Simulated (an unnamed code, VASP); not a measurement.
One calculation of HgTe, two programs

```xyz
2
Lattice="0.0000 3.1800 3.1800 3.1800 0.0000 3.1800 3.1800 3.1800 0.0000" Properties=species:S:1:pos:R:3 pbc="T T T"
Hg    0.0000    0.0000    0.0000
Te    3.1800    3.1800    3.1800
```

Alike in both runs: task single point; functional PBE-based screened hybrid with a share of 0.25 of exact exchange and HFSCREEN = 0.3; k mesh 5 × 5 × 5; non-collinear spin, spin-orbit coupling.

|  | VASP | unnamed code |
| --- | --- | --- |
| version | VASP 6.6.1 | unnamed code |
| potentials or method | VASP PAW PBE potentials, release 64 (Hg, Te) | unnamed-code PAW |
| plane-wave cutoff (eV) | 400 | 420 |
| occupations | methfessel-paxton of order 1, width 0.025 eV | cold, width 0.025 eV |
| valence electrons in the cell | 18 | 36 |

```csv
,VASP,unnamed code,unnamed code less VASP
pressure (GPa),-5.0,-5.0,-0.02
```

VASP's potentials were made for PBE, not for PBE-based screened hybrid. VASP's potentials hold 18 valence electrons a cell and the unnamed code's 36, so a difference there can come from the potentials and not from the codes.

How long it took:

- unnamed code: 280 s of wall time on 1 thread of an Arm Neoverse V1, started by `dft run input.yaml --threads 1 --pin off --max-ram 2560MiB --backend cpu --events-out ev --progress --plain --runs-dir out`.

Each time is that of a single run on a host shared with other jobs, which can slow it. A time includes anything else that the run computed. The unnamed code was a development build. These times show the scale of the cost.
